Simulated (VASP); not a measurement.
# Ba (Im-3m) in VASP: single point with PBEsol

Aim: the single point of Ba with PBEsol.

Everything below comes from runs of VASP 6.6.1. Logs are shortened: lines on timing, memory, paths and dates and some standing lists are left out, and cuts for length are marked.

### 1 The cell of the first run

The structure is cubic, space group Im-3m (No. 229). Conventional cell: a = 4.877 Å, b = 4.877 Å, c = 4.877 Å, α = 90.00°, β = 90.00°, γ = 90.00°. Within 5.5 Å of Ba (site symmetry m-3m) lie 14 Ba at 4.22 to 4.88 Å.

### 2 Single point, PBEsol

The input, INCAR:

```
  PREC = Accurate
  ENCUT = 500
  EDIFF = 1E-6
  ISMEAR = -1
  SIGMA = 0.1
  LREAL = F
  LASPH = T
  NELM = 120
  ALGO = Normal
  ISIF = 2
  LWAVE = F
  LCHARG = T
  GGA = PS
  LELF = T
  LVHAR = T
  NBANDS = 11
  GGA_COMPAT = F
```

The input, KPOINTS:

```
Automatic mesh
0
Gamma
  15 15 15
```

The input, POSCAR:

```
Ba
1.0
   -2.4385556320      2.4385556320      2.4385556320
    2.4385556320     -2.4385556320      2.4385556320
    2.4385556320      2.4385556320     -2.4385556320
Ba
1
Direct
    0.0000000000      0.0000000000      0.0000000000
```

Potentials or basis: VASP PAW PBE potentials, release 64 (Ba_sv).

On the command line:

```console
> cat potpaw_PBE.64/Ba_sv/POTCAR > POTCAR
> mpirun -np 1 vasp_std > vasp.out
```

OUTCAR:

```text
PREC = Accurate
   ENCUT = 500
   EDIFF = 1E-6
   ISMEAR = -1
   LREAL = F
   LASPH = T
   NELM = 120
   ISIF = 2
   GGA = PS

 ion  position               nearest neighbor table
   1  0.000  0.000  0.000-

  LATTYP: Found a body centered cubic cell.
 ALAT       =     4.8771112640

  Lattice vectors:

 A1 = (  -2.4385556320,   2.4385556320,   2.4385556320)
 A2 = (   2.4385556320,  -2.4385556320,   2.4385556320)
 A3 = (   2.4385556320,   2.4385556320,  -2.4385556320)

Analysis of symmetry for initial positions (statically):
=====================================================================
 Subroutine PRICEL returns:
 Original cell was already a primitive cell.

 Routine SETGRP: Setting up the symmetry group for a
 body centered cubic supercell.

 Subroutine GETGRP returns: Found 48 space group operations
 (whereof 48 operations were pure point group operations)
 out of a pool of 48 trial point group operations.

The static configuration has the point symmetry O_h .

Analysis of symmetry for dynamics (positions and initial velocities):
=====================================================================
 Subroutine PRICEL returns:
 Original cell was already a primitive cell.

 Routine SETGRP: Setting up the symmetry group for a
 body centered cubic supercell.

 Subroutine GETGRP returns: Found 48 space group operations
 (whereof 48 operations were pure point group operations)
 out of a pool of 48 trial point group operations.

The dynamic configuration has the point symmetry O_h .

 Subroutine INISYM returns: Found 48 space group operations
 (whereof 48 operations are pure point group operations),
 and found     1 'primitive' translations

----------------------------------------------------------------------------------------

                                     Primitive cell

  volume of cell :      58.0040

  direct lattice vectors                    reciprocal lattice vectors
    -2.438555632  2.438555632  2.438555632     0.000000000  0.205039407  0.205039407
     2.438555632 -2.438555632  2.438555632     0.205039407  0.000000000  0.205039407
     2.438555632  2.438555632 -2.438555632     0.205039407  0.205039407  0.000000000

  length of vectors
     4.223702252  4.223702252  4.223702252     0.289969510  0.289969510  0.289969510

  position of ions in fractional coordinates (direct lattice)
     0.000000000  0.000000000  0.000000000

  ion indices of the primitive-cell ions
   primitive index   ion index
                 1           1

----------------------------------------------------------------------------------------

 KPOINTS: Automatic mesh

Automatic generation of k-mesh.
 Grid dimensions read from file:
 generate k-points for:   15   15   15

 Generating k-lattice:

  Cartesian coordinates                     Fractional coordinates (reciprocal lattice)
     0.000000000  0.013669294  0.013669294     0.066666667  0.000000000  0.000000000
     0.013669294  0.000000000  0.013669294     0.000000000  0.066666667  0.000000000
     0.013669294  0.013669294  0.000000000     0.000000000  0.000000000  0.066666667

  Length of vectors
     0.019331301  0.019331301  0.019331301

  Shift w.r.t. Gamma in fractional coordinates (k-lattice)
     0.000000000  0.000000000  0.000000000

 Subroutine IBZKPT returns following result:
 ===========================================

 Found    120 irreducible k-points:

 Following reciprocal coordinates:
            Coordinates               Weight
  0.000000  0.000000  0.000000      1.000000
  0.066667  0.000000  0.000000     12.000000
  0.133333  0.000000  0.000000     12.000000
  0.200000  0.000000  0.000000     12.000000
  0.266667  0.000000  0.000000     12.000000
  0.333333  0.000000  0.000000     12.000000
[... 16 lines left out ...]
  0.333333  0.200000  0.000000     48.000000
  0.400000  0.200000  0.000000     24.000000
 [... further k-points ...]
   k-points           NKPTS =    120   k-points in BZ     NKDIM =    120   number of bands    NBANDS=     11
   number of dos      NEDOS =    301   number of ions     NIONS =      1
   total plane-waves  NPLWV =  32768
   dimension x,y,z NGX =    32 NGY =   32 NGZ =   32
   dimension x,y,z NGXF=    64 NGYF=   64 NGZF=   64
   ions per type =               1
   NGX,Y,Z   is equivalent  to a cutoff of  12.60, 12.60, 12.60 a.u.
   NGXF,Y,Z  is equivalent  to a cutoff of  25.19, 25.19, 25.19 a.u.
 SYSTEM =  unknown system
   PREC   = accura    normal or accurate (medium, high low for compatibility)
   ISTART =      0    job   : 0-new  1-cont  2-samecut
   ICHARG =      2    charge: 1-file 2-atom 10-const
   ISPIN  =      1    spin polarized calculation?
   LNONCOLLINEAR =      F non collinear calculations
   LSORBIT =      F    spin-orbit coupling
   LASPH  =      T    aspherical Exc in radial PAW
   ENCUT  =  500.0 eV  36.75 Ry    6.06 a.u.   7.70  7.70  7.70*2*pi/ulx,y,z
   NELM   =    120;   NELMIN=  2; NELMDL= -5     # of ELM steps
   EDIFF  = 0.1E-05   stopping-criterion for ELM
   LREAL  =      F    real-space projection
   EDIFFG = 0.1E-04   stopping-criterion for IOM
   NSW    =      0    number of steps for IOM
   IBRION =     -1    ionic relax: 0-MD 1-quasi-New 2-CG
   NFREE  =      0    steps in history (QN), initial steepest desc. (CG)
   ISIF   =      2    stress and relaxation
   ISYM   =      2    0-nonsym 1-usesym 2-fastsym
   POTIM  = 0.5000    time-step for ionic-motion
   TEBEG  =    0.0;   TEEND  =   0.0 temperature during run
   PSTRESS=    0.0 pullay stress
   NELECT =      10.0000    total number of electrons
   NUPDOWN=      -1.0000    fix difference up-down
   EMIN   =  10.00;   EMAX   =-10.00  energy-range for DOS
   EFERMI =   0.00;   METHOD = LEGACY
   ISMEAR =    -1;   SIGMA  =   0.10  broadening in eV -4-tet -1-fermi 0-gaus
   EFERMI_NEDOS =   21; number of points for ismear=-14 and -15
   IALGO  =     38    algorithm
   IMIX   =      4    mixing-type and parameters
     AMIX     =   0.40;   BMIX     =  1.00
     AMIX_MAG =   1.60;   BMIX_MAG =  1.00
  volume/ion in A,a.u.               =      58.00       391.43
  Fermi-wavevector in a.u.,A,eV,Ry     =   0.911148  1.721820 11.295425  0.830190
  Thomas-Fermi vector in A             =   2.035393
   LORBIT       =      0    0 simple, 1 ext, 2 COOP (PROOUT), +10 PAW based schemes
   GGA     = PS    functional components
   LHFCALC =     F    Hartree Fock is set to
   AEXX    =    0.0000 exact exchange contribution
   IVDW    =     0    specifies the selected vdW correction
   LEPSILON=     F    determine dielectric tensor
   LRPA    =     F    only Hartree local field effects (RPA)
 non-spin polarized calculation
  energy-cutoff  :      500.00
  volume of cell :       58.00
 maximum number of plane-waves:      1487
   NGX = 15   NGY = 15   NGZ = 15

 number of electron      10.0000001 magnetization

 Free energy of the ion-electron system (eV)
  ---------------------------------------------------
  ext. energy  EPLUGINS =         0.00000000
  ---------------------------------------------------
  free energy    TOTEN  =        -2.16895601 eV

  energy without entropy =       -2.12717969  energy(sigma->0) =       -2.14806785

 E-fermi :   1.8245     XC(G=0):  -7.7797

 val. band max:        1.8118043406   @ k =  -0.3333   0.4000   0.2667
 cond. band min:       1.8503112107   @ k =  -0.4000  -0.4000   0.2000
 fundamental gap:      0.0385068701
 Fermi energy:         1.8244542794

 k-point     1 :       0.0000    0.0000    0.0000
  band No.  band energies     occupation
      1     -26.9061      2.00000
      2     -11.7826      2.00000
      3     -11.7826      2.00000
      4     -11.7826      2.00000
      5      -0.9910      2.00000
      6       3.7171      0.00000
      7       3.7171      0.00000
      8       3.7171      0.00000
      9       5.2694      0.00000
     10       5.2694      0.00000
     11       8.9934      0.00000

 k-point     2 :       0.0667    0.0000    0.0000
  band No.  band energies     occupation
      1     -26.9034      2.00000
      2     -11.8113      2.00000
      3     -11.7912      2.00000
      4     -11.7828      2.00000
      5      -0.8979      2.00000
      6       3.6396      0.00000
      7       3.6805      0.00000
      8       3.8115      0.00000
      9       5.1302      0.00000
     10       5.2607      0.00000
     11       9.1048      0.00000

 k-point     3 :       0.1333    0.0000    0.0000
  band No.  band energies     occupation
      1     -26.8958      2.00000
      2     -11.8910      2.00000
      3     -11.8154      2.00000
      4     -11.7835      2.00000
      5      -0.6322      2.00000
      6       3.4393      0.00000
      7       3.5256      0.00000
      8       4.0914      0.00000
      9       4.9282      0.00000
     10       5.2502      0.00000
     11       9.3786      0.00000

 k-point     4 :       0.2000    0.0000    0.0000
  band No.  band energies     occupation
      1     -26.8846      2.00000
      2     -12.0048      2.00000
      3     -11.8505      2.00000
      4     -11.7844      2.00000
      5      -0.2362      2.00000
      6       3.1829      0.00000
      7       3.2398      0.00000
      8       4.5476      0.00000
      9       4.9081      0.00000
     10       5.2706      0.00000
     11       9.5892      0.00000
[... 239 lines left out ...]
 k-point    22 :       0.2667    0.2000    0.0000
  band No.  band energies     occupation
      1     -26.8469      2.00000
      2     -12.2759      2.00000
      3     -12.0037      2.00000
      4     -11.8399      2.00000
      5       1.2250      1.99503
      6       2.4015      0.00621
      7       2.7726      0.00015
      8       4.9959      0.00000
      9       5.8028      0.00000
     10       6.8871      0.00000
     11       8.6469      0.00000

 k-point    23 :       0.3333    0.2000    0.0000
  band No.  band energies     occupation
      1     -26.8407      2.00000
      2     -12.3058      2.00000
      3     -12.0470      2.00000
      4     -11.8439      2.00000
      5       1.3906      1.97422
      6       2.4252      0.00491
      7       2.7950      0.00012
      8       5.1129      0.00000
      9       5.8308      0.00000
     10       7.5204      0.00000
     11       8.1739      0.00000

 k-point    24 :       0.4000    0.2000    0.0000
  band No.  band energies     occupation
      1     -26.8385      2.00000
      2     -12.3153      2.00000
      3     -12.0634      2.00000
      4     -11.8452      2.00000
      5       1.4216      1.96502
      6       2.4524      0.00374
      7       2.8352      0.00008
      8       5.1137      0.00000
      9       5.9245      0.00000
     10       7.6678      0.00000
     11       8.0538      0.00000

 [... further k-points ...]

------------------------ aborting loop because EDIFF is reached ----------------------------------------

  FORCE on cell =-STRESS in cart. coord.  units (eV):
  Direction    XX          YY          ZZ          XY          YZ          ZX
  --------------------------------------------------------------------------------------
  -------------------------------------------------------------------------------------
  Total        0.0424913      0.0424913      0.0424913      0.0000000      0.0000000     -0.0000000
  in kB        1.1736872      1.1736872      1.1736872      0.0000000      0.0000000     -0.0000000
  external PRESSURE =       1.1736872 kB  Pullay stress =       0.0000000 kB

 VOLUME and BASIS-vectors are now :
 -----------------------------------------------------------------------------
  energy-cutoff  :      500.00
  volume of cell :       58.00
      direct lattice vectors                 reciprocal lattice vectors
    -2.438555632  2.438555632  2.438555632     0.000000000  0.205039407  0.205039407
     2.438555632 -2.438555632  2.438555632     0.205039407  0.000000000  0.205039407
     2.438555632  2.438555632 -2.438555632     0.205039407  0.205039407  0.000000000

 POSITION                                       TOTAL-FORCE (eV/Angst)
 -----------------------------------------------------------------------------------
      0.00000      0.00000      0.00000         0.000000     -0.000000      0.000000
 -----------------------------------------------------------------------------------
    total drift:                                0.000000      0.000000     -0.000000

  FREE ENERGIE OF THE ION-ELECTRON SYSTEM (eV)
  ---------------------------------------------------
  free  energy   TOTEN  =        -2.1689560086 eV

  energy  without entropy=       -2.1271796865  energy(sigma->0) =       -2.14806785
```

Wall time 34 s (1 thread of Intel Xeon 8481C, shared host); peak memory 0.22 GiB.

Results:

```
Free energy            : -2.1690 eV
Pressure               : 0.1 GPa
Band gap on the k mesh : zero (bands 5 and 6 overlap by 1.09 eV)
```

Levels at points of the mesh, in eV from the Fermi level:
```tsv
k point	band 2	band 3	band 4	band 5	band 6	band 7	band 8	band 9
(0.00, 0.00, 0.00)	-13.61	-13.61	-13.61	-2.82	1.89	1.89	1.89	3.44
```

Caveat: the PAW data sets were made with another functional, which shifts forces and pressure a little; spin-orbit coupling is left out, which moves the levels of the heavy elements.

The gap in the log of VASP goes by the Fermi energy; the results here count the filled bands.